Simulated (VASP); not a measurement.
# HgTe (F-43m) in VASP: further runs

HgTe is run at these levels: PBE; tasks: single point.

Everything below comes from runs of VASP 6.6.1. Logs are shortened: lines on timing, memory, paths and dates and some standing lists are left out, and cuts for length are marked.

**1. The cell of the first run**

Symmetry: F-43m, No. 216, cubic system. The conventional cell has a = 6.717 Å, b = 6.717 Å, c = 6.717 Å, α = 90.00°, β = 90.00°, γ = 90.00°. Hg (site symmetry -43m) has 4 Te at 2.91 Å within 3.8 Å. Within 3.8 Å of Te (site symmetry -43m) lie 4 Hg at 2.91 Å.

**2. Single point, PBE (37.89 Å³/atom)**

INCAR

```
SYSTEM = HgTe
ALGO     = Normal         ! electronic algorithm
EDIFF    = 1E-6           ! SCF threshold, eV
ENCUT    = 500            ! plane-wave cutoff, eV
GGA      = PE             ! functional
GGA_COMPAT= .FALSE.      
ISIF     = 2              ! what is computed and relaxed
ISMEAR   = 0              ! smearing method
LASPH    = .TRUE.         ! aspherical terms in the spheres
LCHARG   = .FALSE.        ! write CHGCAR
LREAL    = .FALSE.        ! projectors in reciprocal space
LWAVE    = .FALSE.        ! write WAVECAR
NBANDS   = 16             ! bands
NELM     = 120            ! most SCF steps
PREC     = Accurate       ! precision mode
SIGMA    = 0.1            ! smearing width, eV
```

KPOINTS

```
k-points
0
G
  12 12 12
  0 0 0
```

POSCAR

```
HgTe
1.0
    0.0000000000      3.3587196102      3.3587196102
    3.3587196102      0.0000000000      3.3587196102
    3.3587196102      3.3587196102      0.0000000000
Hg Te
1 1
Direct
    0.0000000000      0.0000000000      0.0000000000
    0.2500000000      0.2500000000      0.2500000000
```

Potentials or basis: VASP PAW PBE potentials, release 64 (Hg, Te).

The run is started by

```
$ cat potpaw_PBE.64/Hg/POTCAR potpaw_PBE.64/Te/POTCAR > POTCAR
$ mpirun -np 1 vasp_std > vasp.out
```

OUTCAR:

```text
SYSTEM = HgTe
   EDIFF = 1E-6
   ENCUT = 500
   GGA = PE
   ISIF = 2
   ISMEAR = 0
   LASPH = .TRUE.
   LREAL = .FALSE.
   NELM = 120
   PREC = Accurate

 ion  position               nearest neighbor table
   1  0.000  0.000  0.000-   2 2.91   2 2.91   2 2.91   2 2.91
   2  0.250  0.250  0.250-   1 2.91   1 2.91   1 2.91   1 2.91

  LATTYP: Found a face centered cubic cell.
 ALAT       =     6.7174392204

  Lattice vectors:

 A1 = (   0.0000000000,   3.3587196102,   3.3587196102)
 A2 = (   3.3587196102,   0.0000000000,   3.3587196102)
 A3 = (   3.3587196102,   3.3587196102,   0.0000000000)

Analysis of symmetry for initial positions (statically):
=====================================================================
 Subroutine PRICEL returns:
 Original cell was already a primitive cell.

 Routine SETGRP: Setting up the symmetry group for a
 face centered cubic supercell.

 Subroutine GETGRP returns: Found 24 space group operations
 (whereof 24 operations were pure point group operations)
 out of a pool of 48 trial point group operations.

The static configuration has the point symmetry T_d .

Analysis of symmetry for dynamics (positions and initial velocities):
=====================================================================
 Subroutine PRICEL returns:
 Original cell was already a primitive cell.

 Routine SETGRP: Setting up the symmetry group for a
 face centered cubic supercell.

 Subroutine GETGRP returns: Found 24 space group operations
 (whereof 24 operations were pure point group operations)
 out of a pool of 48 trial point group operations.

The dynamic configuration has the point symmetry T_d .

 Subroutine INISYM returns: Found 24 space group operations
 (whereof 24 operations are pure point group operations),
 and found     1 'primitive' translations

----------------------------------------------------------------------------------------

                                     Primitive cell

  volume of cell :      75.7794

  direct lattice vectors                    reciprocal lattice vectors
     0.000000000  3.358719610  3.358719610    -0.148866252  0.148866252  0.148866252
     3.358719610  0.000000000  3.358719610     0.148866252 -0.148866252  0.148866252
     3.358719610  3.358719610  0.000000000     0.148866252  0.148866252 -0.148866252

  length of vectors
     4.749946825  4.749946825  4.749946825     0.257843912  0.257843912  0.257843912

  position of ions in fractional coordinates (direct lattice)
     0.000000000  0.000000000  0.000000000
     0.250000000  0.250000000  0.250000000

  ion indices of the primitive-cell ions
   primitive index   ion index
                 1           1
                 2           2

----------------------------------------------------------------------------------------

 KPOINTS: k-points

Automatic generation of k-mesh.
 Grid dimensions read from file:
 generate k-points for:   12   12   12

 Generating k-lattice:

  Cartesian coordinates                     Fractional coordinates (reciprocal lattice)
    -0.012405521  0.012405521  0.012405521     0.083333333  0.000000000  0.000000000
     0.012405521 -0.012405521  0.012405521     0.000000000  0.083333333  0.000000000
     0.012405521  0.012405521 -0.012405521     0.000000000  0.000000000  0.083333333

  Length of vectors
     0.021486993  0.021486993  0.021486993

  Shift w.r.t. Gamma in fractional coordinates (k-lattice)
     0.000000000  0.000000000  0.000000000

 Subroutine IBZKPT returns following result:
 ===========================================

 Found     72 irreducible k-points:

 Following reciprocal coordinates:
            Coordinates               Weight
  0.000000  0.000000  0.000000      1.000000
  0.083333  0.000000  0.000000      8.000000
  0.166667  0.000000  0.000000      8.000000
  0.250000  0.000000  0.000000      8.000000
  0.333333  0.000000  0.000000      8.000000
  0.416667  0.000000  0.000000      8.000000
[... 16 lines left out ...]
  0.500000  0.166667  0.000000     24.000000
 -0.416667  0.166667  0.000000     24.000000
 [... further k-points ...]
   k-points           NKPTS =     72   k-points in BZ     NKDIM =     72   number of bands    NBANDS=     16
   number of dos      NEDOS =    301   number of ions     NIONS =      2
   total plane-waves  NPLWV =  46656
   dimension x,y,z NGX =    36 NGY =   36 NGZ =   36
   dimension x,y,z NGXF=    72 NGYF=   72 NGZF=   72
   ions per type =               1   1
   NGX,Y,Z   is equivalent  to a cutoff of  12.60, 12.60, 12.60 a.u.
   NGXF,Y,Z  is equivalent  to a cutoff of  25.20, 25.20, 25.20 a.u.
 SYSTEM =  HgTe
   PREC   = accura    normal or accurate (medium, high low for compatibility)
   ISTART =      0    job   : 0-new  1-cont  2-samecut
   ICHARG =      2    charge: 1-file 2-atom 10-const
   ISPIN  =      1    spin polarized calculation?
   LNONCOLLINEAR =      F non collinear calculations
   LSORBIT =      F    spin-orbit coupling
   LASPH  =      T    aspherical Exc in radial PAW
   ENCUT  =  500.0 eV  36.75 Ry    6.06 a.u.   8.66  8.66  8.66*2*pi/ulx,y,z
   NELM   =    120;   NELMIN=  2; NELMDL= -5     # of ELM steps
   EDIFF  = 0.1E-05   stopping-criterion for ELM
   LREAL  =      F    real-space projection
[... 7 lines left out ...]
   TEBEG  =    0.0;   TEEND  =   0.0 temperature during run
   PSTRESS=    0.0 pullay stress
   NELECT =      18.0000    total number of electrons
   NUPDOWN=      -1.0000    fix difference up-down
   EMIN   =  10.00;   EMAX   =-10.00  energy-range for DOS
   EFERMI =   0.00;   METHOD = LEGACY
   ISMEAR =     0;   SIGMA  =   0.10  broadening in eV -4-tet -1-fermi 0-gaus
   EFERMI_NEDOS =   21; number of points for ismear=-14 and -15
   IALGO  =     38    algorithm
   IMIX   =      4    mixing-type and parameters
     AMIX     =   0.40;   BMIX     =  1.00
     AMIX_MAG =   1.60;   BMIX_MAG =  1.00
  volume/ion in A,a.u.               =      37.89       255.69
  Fermi-wavevector in a.u.,A,eV,Ry     =   1.013869  1.915935 13.985846  1.027931
  Thomas-Fermi vector in A             =   2.147063
   LORBIT       =      0    0 simple, 1 ext, 2 COOP (PROOUT), +10 PAW based schemes
   GGA     = PE    functional components
   LHFCALC =     F    Hartree Fock is set to
   AEXX    =    0.0000 exact exchange contribution
   IVDW    =     0    specifies the selected vdW correction
   LEPSILON=     F    determine dielectric tensor
   LRPA    =     F    only Hartree local field effects (RPA)
 non-spin polarized calculation
 Gauss-broadening in eV      SIGMA  =   0.10
  energy-cutoff  :      500.00
  volume of cell :       75.78
 maximum number of plane-waves:      1948
   NGX = 17   NGY = 17   NGZ = 17

 number of electron      17.9999999 magnetization

 Free energy of the ion-electron system (eV)
  ---------------------------------------------------
  ext. energy  EPLUGINS =         0.00000000
  ---------------------------------------------------
  free energy    TOTEN  =        -3.64608494 eV

  energy without entropy =       -3.64591703  energy(sigma->0) =       -3.64600099

 E-fermi :   2.0287     XC(G=0):  -8.2258

 val. band max:        1.9538561082   @ k =   0.0000   0.0000   0.0000
 cond. band min:       2.2796768918   @ k =   0.0833   0.0000   0.0000
 fundamental gap:      0.3258207836
 Fermi energy:         2.0286686561

 k-point     1 :       0.0000    0.0000    0.0000
  band No.  band energies     occupation
      1      -9.2802      2.00000
      2      -4.7940      2.00000
      3      -4.7940      2.00000
      4      -4.7940      2.00000
      5      -4.3931      2.00000
      6      -4.3931      2.00000
[... 8 lines left out ...]
     15      11.3386      0.00000
     16      11.3386      0.00000

 k-point     2 :       0.0833    0.0000    0.0000
  band No.  band energies     occupation
      1      -9.2530      2.00000
      2      -4.7865      2.00000
      3      -4.7865      2.00000
      4      -4.7812      2.00000
      5      -4.3938      2.00000
      6      -4.3938      2.00000
[... 8 lines left out ...]
     15      10.9038      0.00000
     16      10.9038      0.00000

 k-point     3 :       0.1667    0.0000    0.0000
  band No.  band energies     occupation
      1      -9.1771      2.00000
      2      -4.7665      2.00000
      3      -4.7665      2.00000
      4      -4.7366      2.00000
      5      -4.3947      2.00000
      6      -4.3947      2.00000
[... 8 lines left out ...]
     15      10.5130      0.00000
     16      10.5130      0.00000

 k-point     4 :       0.2500    0.0000    0.0000
  band No.  band energies     occupation
      1      -9.0699      2.00000
      2      -4.7411      2.00000
      3      -4.7411      2.00000
      4      -4.6439      2.00000
      5      -4.3932      2.00000
      6      -4.3932      2.00000
[... 8 lines left out ...]
     15      10.4485      0.00000
     16      10.4485      0.00000

 k-point     5 :       0.3333    0.0000    0.0000
  band No.  band energies     occupation
      1      -8.9583      2.00000
      2      -4.7184      2.00000
      3      -4.7184      2.00000
      4      -4.4875      2.00000
      5      -4.3877      2.00000
      6      -4.3877      2.00000
[... 8 lines left out ...]
     15      10.7692      0.00000
     16      10.7692      0.00000

 k-point     6 :       0.4167    0.0000    0.0000
  band No.  band energies     occupation
      1      -8.8737      2.00000
      2      -4.7041      2.00000
      3      -4.7041      2.00000
      4      -4.3808      2.00000
      5      -4.3808      2.00000
      6      -4.2822      2.00000
[... 8 lines left out ...]
     15      11.3827      0.00000
     16      11.3827      0.00000

 k-point     7 :       0.5000    0.0000    0.0000
  band No.  band energies     occupation
      1      -8.8421      2.00000
      2      -4.6994      2.00000
      3      -4.6994      2.00000
      4      -4.3775      2.00000
      5      -4.3775      2.00000
      6      -4.1595      2.00000
[... 8 lines left out ...]
     15      11.8423      0.00000
     16      11.8423      0.00000

 k-point     8 :       0.0833    0.0833    0.0000
  band No.  band energies     occupation
      1      -9.2439      2.00000
      2      -4.7861      2.00000
      3      -4.7794      2.00000
      4      -4.7794      2.00000
      5      -4.3981      2.00000
      6      -4.3900      2.00000
[... 8 lines left out ...]
     15      10.3594      0.00000
     16      11.3774      0.00000

 k-point     9 :       0.1667    0.0833    0.0000
  band No.  band energies     occupation
      1      -9.1842      2.00000
      2      -4.7718      2.00000
      3      -4.7593      2.00000
      4      -4.7485      2.00000
      5      -4.4024      2.00000
      6      -4.3874      2.00000
[... 8 lines left out ...]
     15       9.9768      0.00000
     16      11.1020      0.00000
[... 172 lines left out ...]
 k-point    19 :       0.1667    0.1667    0.0000
  band No.  band energies     occupation
      1      -9.1424      2.00000
      2      -4.7576      2.00000
      3      -4.7381      2.00000
      4      -4.7381      2.00000
      5      -4.4092      2.00000
      6      -4.3814      2.00000
[... 8 lines left out ...]
     15      10.2929      0.00000
     16      11.4916      0.00000

 k-point    20 :       0.2500    0.1667    0.0000
  band No.  band energies     occupation
      1      -9.0614      2.00000
      2      -4.7357      2.00000
      3      -4.7095      2.00000
      4      -4.6876      2.00000
      5      -4.4103      2.00000
      6      -4.3765      2.00000
[... 8 lines left out ...]
     15      10.9908      0.00000
     16      11.4285      0.00000

 k-point    21 :       0.3333    0.1667    0.0000
  band No.  band energies     occupation
      1      -8.9604      2.00000
      2      -4.7131      2.00000
      3      -4.6828      2.00000
      4      -4.5887      2.00000
      5      -4.3942      2.00000
      6      -4.3721      2.00000
[... 8 lines left out ...]
     15      11.2717      0.00000
     16      11.5312      0.00000

 k-point    22 :       0.4167    0.1667    0.0000
  band No.  band energies     occupation
      1      -8.8663      2.00000
      2      -4.6942      2.00000
      3      -4.6651      2.00000
      4      -4.4774      2.00000
      5      -4.3699      2.00000
      6      -4.3200      2.00000
[... 8 lines left out ...]
     15      11.2953      0.00000
     16      11.9139      0.00000

 k-point    23 :       0.5000    0.1667    0.0000
  band No.  band energies     occupation
      1      -8.8061      2.00000
      2      -4.6827      2.00000
      3      -4.6592      2.00000
      4      -4.4239      2.00000
      5      -4.3735      2.00000
      6      -4.1675      2.00000
[... 8 lines left out ...]
     15      11.4565      0.00000
     16      11.9437      0.00000

 k-point    24 :      -0.4167    0.1667    0.0000
  band No.  band energies     occupation
      1      -8.7982      2.00000
      2      -4.6783      2.00000
      3      -4.6649      2.00000
      4      -4.4019      2.00000
      5      -4.3841      2.00000
      6      -4.1335      2.00000
[... 8 lines left out ...]
     15      11.1811      0.00000
     16      11.4331      0.00000

 [... further k-points ...]

------------------------ aborting loop because EDIFF is reached ----------------------------------------

  FORCE on cell =-STRESS in cart. coord.  units (eV):
  Direction    XX          YY          ZZ          XY          YZ          ZX
  --------------------------------------------------------------------------------------
  -------------------------------------------------------------------------------------
  Total       -0.4289280     -0.4289280     -0.4289280     -0.0000000      0.0000000     -0.0000000
  in kB       -9.0686730     -9.0686730     -9.0686730     -0.0000000      0.0000000     -0.0000000
  external PRESSURE =      -9.0686730 kB  Pullay stress =       0.0000000 kB

 VOLUME and BASIS-vectors are now :
 -----------------------------------------------------------------------------
  energy-cutoff  :      500.00
  volume of cell :       75.78
      direct lattice vectors                 reciprocal lattice vectors
     0.000000000  3.358719610  3.358719610    -0.148866252  0.148866252  0.148866252
     3.358719610  0.000000000  3.358719610     0.148866252 -0.148866252  0.148866252
     3.358719610  3.358719610  0.000000000     0.148866252  0.148866252 -0.148866252

 POSITION                                       TOTAL-FORCE (eV/Angst)
 -----------------------------------------------------------------------------------
      0.00000      0.00000      0.00000         0.000000      0.000000      0.000000
      1.67936      1.67936      1.67936        -0.000000     -0.000000     -0.000000
 -----------------------------------------------------------------------------------
    total drift:                               -0.000000     -0.000000      0.000000

  FREE ENERGIE OF THE ION-ELECTRON SYSTEM (eV)
  ---------------------------------------------------
  free  energy   TOTEN  =        -3.6460849450 eV

  energy  without entropy=       -3.6459170288  energy(sigma->0) =       -3.64600099
```

It took 43 s on 1 thread of Intel Xeon 8481C, shared host; peak memory 0.26 GiB.

What came out:

* Free energy: -3.6461 eV
* Pressure: -0.9 GPa
* Band gap on the k mesh: zero (filled and empty bands touch)

Caveat: semilocal functionals underestimate gaps, and a narrow one can read as zero; spin-orbit coupling is left out, which moves the levels of the heavy elements.

**3. Single point, PBE (35.68 Å³/atom)**

This run uses another cell than the first one, of 35.68 Å³/atom.

INCAR

```
ALGO = Normal
EDIFF = 1E-6
ENCUT = 500
GGA = PE
GGA_COMPAT = F
ISIF = 2
ISMEAR = 0
LASPH = T
LCHARG = F
LREAL = F
LWAVE = F
NBANDS = 16
NELM = 120
PREC = Accurate
SIGMA = 0.1
```

KPOINTS

```
k-points
0
Gamma
  12 12 12
```

POSCAR

```
HgTe
1.0
    0.0000000000      3.2921927420      3.2921927420
    3.2921927420      0.0000000000      3.2921927420
    3.2921927420      3.2921927420      0.0000000000
Hg Te
1 1
Direct
    0.0000000000      0.0000000000      0.0000000000
    0.2500000000      0.2500000000      0.2500000000
```

Potentials or basis: VASP PAW PBE potentials, release 64 (Hg, Te).

The run is started by

```
$ cat potpaw_PBE.64/Hg/POTCAR potpaw_PBE.64/Te/POTCAR > POTCAR
$ mpirun -np 1 vasp_std > vasp.out
```

Wall time 57 s (1 thread of Intel Xeon 8481C, shared host); peak memory 0.26 GiB.

The run converged. Its results:

```
Free energy            : -3.6435 eV
Pressure               : 1.2 GPa
Band gap on the k mesh : zero (filled and empty bands touch)
```

Levels at points of the mesh, in eV from the Fermi level:
```tsv
k point	band 7	band 8	band 9	band 10	band 11	band 12
(0.00, 0.00, 0.00)	-0.92	-0.07	-0.07	-0.07	4.26	4.26
(0.50, 0.00, 0.00)	-5.20	-0.95	-0.95	0.64	5.02	5.02
(0.50, 0.50, 0.00)	-5.21	-2.11	-2.11	1.84	2.57	7.95
```

Caveat: semilocal functionals underestimate gaps, and a narrow one can read as zero; spin-orbit coupling is left out, which moves the levels of the heavy elements.

The gap in the log of VASP goes by the Fermi energy; the results here count the filled bands.